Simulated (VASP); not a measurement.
# SiGe3 (R-3m) in VASP: relaxation of volume and atoms at fixed shape with LDA

Aim: the relaxation of volume and atoms at fixed shape of SiGe3 with LDA.

Program: VASP 6.6.1. These are calculated values, not measurements. Logs are shortened: lines on timing, memory, paths and dates and some standing lists are left out, and cuts for length are marked.

## Step 1: The cell of the first run

It takes space group R-3m (No. 166, trigonal). The conventional cell has a = 7.849 Å, b = 7.849 Å, c = 9.613 Å, α = 90.00°, β = 90.00°, γ = 120.00°. Within 3.2 Å of Si (site symmetry 3m) lie 3 Ge at 2.40 Å and 1 Si at 2.40 Å. Within 3.2 Å of Ge (site symmetry m) lie 1 Si at 2.40 Å and 3 Ge at 2.40 Å.

## Step 2: Relaxation of volume and atoms at fixed shape, LDA

INCAR

```
SYSTEM = SiGe3
PREC = Accurate
ENCUT = 600
EDIFF = 1E-7
ISMEAR = 0
SIGMA = 0.02
LREAL = .False.
LASPH = .True.
NELM = 100
ALGO = Normal
ISIF = 8
LWAVE = .False.
LCHARG = .False.
GGA = CA
IBRION = 2
NSW = 80
EDIFFG = -0.01
```

KPOINTS

```
Automatic mesh
0
Gamma
  6 6 6
  0 0 0
```

POSCAR

```
SiGe3
1.0
    5.5500000000      0.0000000000      0.0000000000
    0.0000000000      5.5500000000      0.0000000000
    0.0000000000      0.0000000000      5.5500000000
Si Ge
2 6
Direct
    0.0000000000      0.0000000000      0.0000000000
    0.7500000000      0.2500000000      0.7500000000
    0.0000000000      0.5000000000      0.5000000000
    0.5000000000      0.0000000000      0.5000000000
    0.5000000000      0.5000000000      0.0000000000
    0.2500000000      0.2500000000      0.2500000000
    0.2500000000      0.7500000000      0.7500000000
    0.7500000000      0.7500000000      0.2500000000
```

Potentials or basis: VASP PAW LDA potentials, release 64 (Si, Ge_d).

Run with:

```
> cat potpaw_LDA.64/Si/POTCAR potpaw_LDA.64/Ge_d/POTCAR > POTCAR
> mpirun -np 1 vasp_std > vasp.out
```

OUTCAR:

```text
SYSTEM = SiGe3
   PREC = Accurate
   ENCUT = 600
   EDIFF = 1E-7
   ISMEAR = 0
   LREAL = .False.
   LASPH = .True.
   NELM = 100
   ISIF = 8
   GGA = CA
   IBRION = 2
   NSW = 80
   EDIFFG = -0.01

 ion  position               nearest neighbor table
   1  0.000  0.000  0.000-   2 2.40   6 2.40   7 2.40   8 2.40
   2  0.750  0.250  0.750-   1 2.40   3 2.40   4 2.40   5 2.40
   3  0.000  0.500  0.500-   2 2.40   6 2.40   7 2.40   8 2.40
   4  0.500  0.000  0.500-   2 2.40   6 2.40   7 2.40   8 2.40
   5  0.500  0.500  0.000-   2 2.40   6 2.40   7 2.40   8 2.40
   6  0.250  0.250  0.250-   1 2.40   3 2.40   4 2.40   5 2.40
   7  0.250  0.750  0.750-   1 2.40   3 2.40   4 2.40   5 2.40
   8  0.750  0.750  0.250-   1 2.40   3 2.40   4 2.40   5 2.40

  LATTYP: Found a simple cubic cell.
 ALAT       =     5.5500000000

  Lattice vectors:

 A1 = (   5.5500000000,   0.0000000000,   0.0000000000)
 A2 = (   0.0000000000,   5.5500000000,   0.0000000000)
 A3 = (   0.0000000000,   0.0000000000,   5.5500000000)

Analysis of symmetry for initial positions (statically):
=====================================================================
 Subroutine PRICEL returns:
 Original cell was already a primitive cell.

 Routine SETGRP: Setting up the symmetry group for a
 simple cubic supercell.

 Subroutine GETGRP returns: Found 12 space group operations
 (whereof  6 operations were pure point group operations)
 out of a pool of 48 trial point group operations.

The static configuration has the point symmetry C_3v.
 The point group associated with its full space group is D_3d.

Analysis of symmetry for dynamics (positions and initial velocities):
=====================================================================
 Subroutine PRICEL returns:
 Original cell was already a primitive cell.

 Routine SETGRP: Setting up the symmetry group for a
 simple cubic supercell.

 Subroutine GETGRP returns: Found 12 space group operations
 (whereof  6 operations were pure point group operations)
 out of a pool of 48 trial point group operations.

The dynamic configuration has the point symmetry C_3v.
 The point group associated with its full space group is D_3d.

 Subroutine INISYM returns: Found 12 space group operations
 (whereof  6 operations are pure point group operations),
 and found     1 'primitive' translations

----------------------------------------------------------------------------------------

                                     Primitive cell

[... 112 lines left out ...]
   PSTRESS=    0.0 pullay stress
   NELECT =      92.0000    total number of electrons
   NUPDOWN=      -1.0000    fix difference up-down
   EMIN   =  10.00;   EMAX   =-10.00  energy-range for DOS
   EFERMI =   0.00;   METHOD = LEGACY
   ISMEAR =     0;   SIGMA  =   0.02  broadening in eV -4-tet -1-fermi 0-gaus
   EFERMI_NEDOS =   21; number of points for ismear=-14 and -15
   IALGO  =     38    algorithm
   IMIX   =      4    mixing-type and parameters
     AMIX     =   0.40;   BMIX     =  1.00
     AMIX_MAG =   1.60;   BMIX_MAG =  1.00
  volume/ion in A,a.u.               =      21.37       144.21
  Fermi-wavevector in a.u.,A,eV,Ry     =   1.331612  2.516382 24.125732  1.773191
  Thomas-Fermi vector in A             =   2.460610
   LORBIT       =      0    0 simple, 1 ext, 2 COOP (PROOUT), +10 PAW based schemes
   GGA     = CA    functional components
   LHFCALC =     F    Hartree Fock is set to
   AEXX    =    0.0000 exact exchange contribution
   IVDW    =     0    specifies the selected vdW correction
   LEPSILON=     F    determine dielectric tensor
   LRPA    =     F    only Hartree local field effects (RPA)
 conjugate gradient relaxation of ions
 non-spin polarized calculation
 Gauss-broadening in eV      SIGMA  =   0.02
  energy-cutoff  :      600.00
  volume of cell :      170.95
 maximum number of plane-waves:      5832
 NGX is ok and might be reduce to    48

--------------------------------------- Ionic step        1  -------------------------------------------

 number of electron      92.0000096 magnetization

 Free energy of the ion-electron system (eV)
  ---------------------------------------------------
  ext. energy  EPLUGINS =         0.00000000
  ---------------------------------------------------
  free energy    TOTEN  =       -42.99289774 eV

  energy without entropy =      -42.99289774  energy(sigma->0) =      -42.99289774

------------------------ aborting loop because EDIFF is reached ----------------------------------------

  FORCE on cell =-STRESS in cart. coord.  units (eV):
  Direction    XX          YY          ZZ          XY          YZ          ZX
  --------------------------------------------------------------------------------------
  -------------------------------------------------------------------------------------
  Total        0.5899639      0.5899639      0.5899639     -0.0333793     -0.0333793      0.0333793
  in kB        5.5291338      5.5291338      5.5291338     -0.3128302     -0.3128302      0.3128302
  external PRESSURE =       5.5291338 kB  Pullay stress =       0.0000000 kB
[... 155 lines left out ...]
--------------------------------------- Ionic step        5  -------------------------------------------

 number of electron      91.9999995 magnetization

 Free energy of the ion-electron system (eV)
  ---------------------------------------------------
  ext. energy  EPLUGINS =         0.00000000
  ---------------------------------------------------
  free energy    TOTEN  =       -43.03735708 eV

  energy without entropy =      -43.03735708  energy(sigma->0) =      -43.03735708

 E-fermi :   5.2567     XC(G=0): -10.2364

 val. band max:        5.1734041140   @ k =   0.0000   0.0000   0.0000
 cond. band min:       5.4145684050   @ k =   0.5000   0.5000   0.5000
 fundamental gap:      0.2411642910
 Fermi energy:         5.2567248023

 k-point     1 :       0.0000    0.0000    0.0000
  band No.  band energies     occupation
      1     -19.6851      2.00000
      2     -19.6787      2.00000
      3     -19.6787      2.00000
      4     -19.6704      2.00000
      5     -19.6254      2.00000
      6     -19.6254      2.00000
[... 1381 lines left out ...]
     54       8.8778      0.00000
     55       9.8669      0.00000

 [... further k-points ...]

------------------------ aborting loop because EDIFF is reached ----------------------------------------

  FORCE on cell =-STRESS in cart. coord.  units (eV):
  Direction    XX          YY          ZZ          XY          YZ          ZX
  --------------------------------------------------------------------------------------
  -------------------------------------------------------------------------------------
  Total       -0.0065515     -0.0065515     -0.0065515      0.0286476      0.0286476     -0.0286476
  in kB       -0.0610232     -0.0610232     -0.0610232      0.2668348      0.2668348     -0.2668348
  external PRESSURE =      -0.0610232 kB  Pullay stress =       0.0000000 kB
[... 23 lines left out ...]
  FREE ENERGIE OF THE ION-ELECTRON SYSTEM (eV)
  ---------------------------------------------------
  free  energy   TOTEN  =       -43.0373570780 eV

  energy  without entropy=      -43.0373570780  energy(sigma->0) =      -43.03735708

 reached required accuracy - stopping structural energy minimisation
```

OSZICAR:

```text
N       E                     dE             d eps       ncg     rms          rms(c)
DAV:   1     0.115765509633E+04    0.11577E+04   -0.46140E+04  4266   0.454E+03
[... 47 lines left out ...]
DAV:   2    -0.430391827825E+02    0.49745E-02   -0.14665E-02  4376   0.131E+00    0.252E-01
DAV:   3    -0.430374793792E+02    0.17034E-02   -0.38325E-03  4661   0.617E-01    0.635E-02
DAV:   4    -0.430373799085E+02    0.99471E-04   -0.39943E-04  4065   0.213E-01    0.367E-02
DAV:   5    -0.430373572322E+02    0.22676E-04   -0.28758E-05  4772   0.476E-02    0.136E-02
DAV:   6    -0.430373572399E+02   -0.77234E-08   -0.36794E-06  4674   0.210E-02    0.324E-03
DAV:   7    -0.430373570984E+02    0.14150E-06   -0.34673E-07  3143   0.581E-03    0.107E-03
DAV:   8    -0.430373570780E+02    0.20349E-07   -0.63893E-08  2257   0.199E-03
   5 F= -.43037357E+02 E0= -.43037357E+02  d E =-.233324E-02
```

It took 19 min on 1 thread of AMD EPYC 9755, shared host; peak memory 0.4 GiB.

Results:

```
Free energy                           : -43.0374 eV
Relaxed volume                        : 21.50 Å³/atom
Relaxed cell                          : a = 5.561 Å, b = 5.561 Å, c = 5.561 Å, α = 90.00°, β = 90.00°, γ = 90.00°
Space group after relaxing (to 0.1 Å) : R-3m (No. 166)
Energy gained by relaxing             : 5.6 meV/atom
Ionic steps                           : 5
Pressure after relaxing               : 0.0 GPa
Largest force after relaxing          : 0.004 eV/Å
Band gap on the k mesh                : 0.24 eV (least direct gap 0.45 eV)
```

Forces in eV/Å, atoms in the order of the input:
```
Si  -0.002  0.002 -0.002
Si   0.002 -0.002  0.002
Ge   0.001  0.001 -0.001
Ge  -0.001 -0.001 -0.001
Ge  -0.001  0.001  0.001
Ge   0.001  0.001  0.001
Ge   0.001 -0.001 -0.001
Ge  -0.001 -0.001  0.001
```

The path:
```tsv
step	energy change (eV)	largest force (eV/Å)	pressure (GPa)	volume (Å³)
1	0.0000	0.4179	0.55	170.95
2	-0.0408	0.1130	-0.34	172.78
3	-0.0421	0.0576	-0.52	173.18
4	-0.0440	0.0193	0.20	171.53
5	-0.0445	0.0038	-0.01	172.01
```

Final structure:
```
Si Ge
1.0
     5.56141    0.00000    0.00000
     0.00000    5.56141    0.00000
     0.00000    0.00000    5.56141
Si Ge
2 6
Direct
  0.99744 0.00256 0.99744
  0.75256 0.24744 0.75256
  0.99720 0.49720 0.50280
  0.50280 0.00280 0.50280
  0.50280 0.49720 0.99720
  0.24720 0.24720 0.24720
  0.24720 0.75280 0.75280
  0.75280 0.75280 0.24720
```

A k mesh can miss the band edges.
